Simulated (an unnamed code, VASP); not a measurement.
Two plane-wave programs on AlGa3N4

```
Al Ga N
1.0
     4.36697    0.00000    0.00000
     0.00000    4.36697    0.00000
     0.00000    0.00000    4.36697
Al Ga N
1 3 4
Cartesian
  0.0000 0.0000 0.0000
  2.1835 2.1835 0.0000
  2.1835 0.0000 2.1835
  0.0000 2.1835 2.1835
  3.2962 3.2962 1.0707
  3.2962 1.0707 3.2962
  1.0707 3.2962 3.2962
  1.0707 1.0707 1.0707
```

Alike in both runs: task single point; functional LDA; k mesh 6 × 6 × 6; occupations gaussian, width 0.05 eV; no spin polarisation.

|  | VASP | unnamed code |
| --- | --- | --- |
| version | VASP 6.6.1 | unnamed code |
| potentials or method | VASP PAW LDA potentials, release 64 (Al, Ga_d, N), cutoff 520 eV | scalar-relativistic, plane waves, PAW |
| valence electrons in the cell | 62 | 62 |

VASP gave:

```
gap on the k mesh at the Fermi level (eV) : 2.86
least direct gap on the mesh (eV)         : 2.86
pressure (GPa)                            : 10.4
rms of the force components (eV/Å)        : 0.019
```

Question: What did the unnamed code give for the same quantities?

Answer: gap on the k mesh at the Fermi level (eV): 2.85; least direct gap on the mesh (eV): 2.85; pressure (GPa): 9.1; rms of the force components (eV/Å): 0.007.

LDA's correlation is that of Perdew and Zunger in VASP and of Perdew and Wang (1992) in the unnamed code. Atom by atom the forces differ by 0.013 eV/Å (rms over components).

Cost of the runs:

|  | VASP | unnamed code |
| --- | --- | --- |
| wall time | not given | 4.2 s |
| run on | 1 core | 2 threads |
| processor | Intel Xeon 6975P-C (Granite Rapids) | Arm Neoverse V2 |
| launch command | `mpirun -np 1 vasp_std > vasp.out` | `dft run input.yaml --threads 2 --pin off --max-ram 4096MiB --backend cpu --events-out ev --progress --plain --runs-dir out` |

Each time is that of a single run on a shared host, so it is rough. A run may also have computed things that aren't shown. The unnamed code was a development build.
